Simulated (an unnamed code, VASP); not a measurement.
One calculation of ZrWS3, two programs

```xyz
5
Lattice="2.3534 -5.4552 0.0000 2.3534 5.4552 0.0000 0.0000 0.0000 4.7533" Properties=species:S:1:pos:R:3 pbc="T T T"
Zr    0.0000    0.0000    2.3767
W     2.3534    0.0000    0.0000
S     2.3534    2.3186    0.0000
S     2.3534   -2.3186    0.0000
S     0.0000    0.0000    0.0000
```

Alike in both runs: functional PBE; k mesh 8 × 8 × 8; occupations gaussian, width 0.1 eV; no spin polarisation.

The unnamed code relaxed the structure, and its values are those at the end. VASP's run is a single point on that final structure, the one shown.

```csv
,VASP,unnamed code
version,VASP 6.6.1,unnamed code
potentials or method,"VASP PAW PBE potentials, release 64 (Zr_sv, W_sv, S)","scalar-relativistic, plane waves, PAW"
plane-wave cutoff (eV),520,420
valence electrons in the cell,44,44
```

|  | VASP | unnamed code | unnamed code less VASP |
| --- | --- | --- | --- |
| gap on the k mesh at the Fermi level (eV) | none | none | - |
| pressure (GPa) | 0.0 | 0.0 | +0.01 |

A gap of «none» marks a metal or a gap that the smearing closes.

Spin-orbit coupling is off throughout.

Cost of the runs:

- unnamed code: 113 s of wall time on 1 thread of an Arm Neoverse V2, started by `dft run input.yaml --threads 1 --pin off --max-ram 2560MiB --backend cpu --events-out ev --progress --plain --runs-dir out`.

Each run was timed once on a shared host, so it is rough. The unnamed code's time covers its whole relaxation, of 7 steps. The unnamed code was a development build.
